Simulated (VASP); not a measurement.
A run of VASP 6.6.1 is set up as follows.

The input INCAR:

```
PREC     = Accurate       # precision mode
ENCUT    = 700            # plane-wave cutoff, eV
EDIFF    = 1E-6           # SCF threshold, eV
ISMEAR   = 0              # smearing method
SIGMA    = 0.02           # smearing width, eV
LREAL    = F              # projectors in reciprocal space
LASPH    = T              # aspherical terms in the spheres
NELM     = 120            # most SCF steps
ALGO     = Normal         # electronic algorithm
ISIF     = 2              # what is computed and relaxed
LWAVE    = F              # write WAVECAR
LCHARG   = F              # write CHGCAR
GGA      = PE             # functional
NBANDS   = 38             # bands
GGA_COMPAT= F
```

Contents of KPOINTS:

```
Automatic mesh
0
Gamma
  6 6 6
```

File POSCAR:

```
KCdCO3F
1.0
    5.1321930659      0.0000000000      0.0000000000
   -2.5660965329      4.4446095722      0.0000000000
    0.0000000000      0.0000000000      4.4893336311
K Cd C O F
1 1 1 3 1
Direct
    0.0000000000      0.0000000000      0.0000000000
    0.6666666667      0.3333333333      0.5000000000
    0.3333333333      0.6666666667      0.5000000000
    0.1878708457      0.3757416913      0.5000000000
    0.1878708457      0.8121291543      0.5000000000
    0.6242583087      0.8121291543      0.5000000000
    0.6666666667      0.3333333333      0.0000000000
```

Potentials or basis: VASP PAW PBE potentials, release 64 (K_sv, Cd_sv_GW, C, O, F).

Launch:

```sh
$ cat potpaw_PBE.64/K_sv/POTCAR potpaw_PBE.64/Cd_sv_GW/POTCAR potpaw_PBE.64/C/POTCAR potpaw_PBE.64/O/POTCAR potpaw_PBE.64/F/POTCAR > POTCAR
$ mpirun -np 1 vasp_std > vasp.out
```

Q: What does it give for the band gap on the k mesh?

A: 1.78 eV.

Q: Estimate the largest force.

A: 0.258 eV/Å.

Stress tensor (GPa, compression positive):
```
 0.52  0.00  0.00
 0.00  0.52  0.00
 0.00  0.00 -0.22
```

A k mesh can miss the band edges.

Timing: the PBE single point behind this (7 atoms in its input) took 4.1 min of wall time on one MPI rank of Intel Xeon Platinum 8375C (Ice Lake). The host was shared with other jobs, which can slow a run.
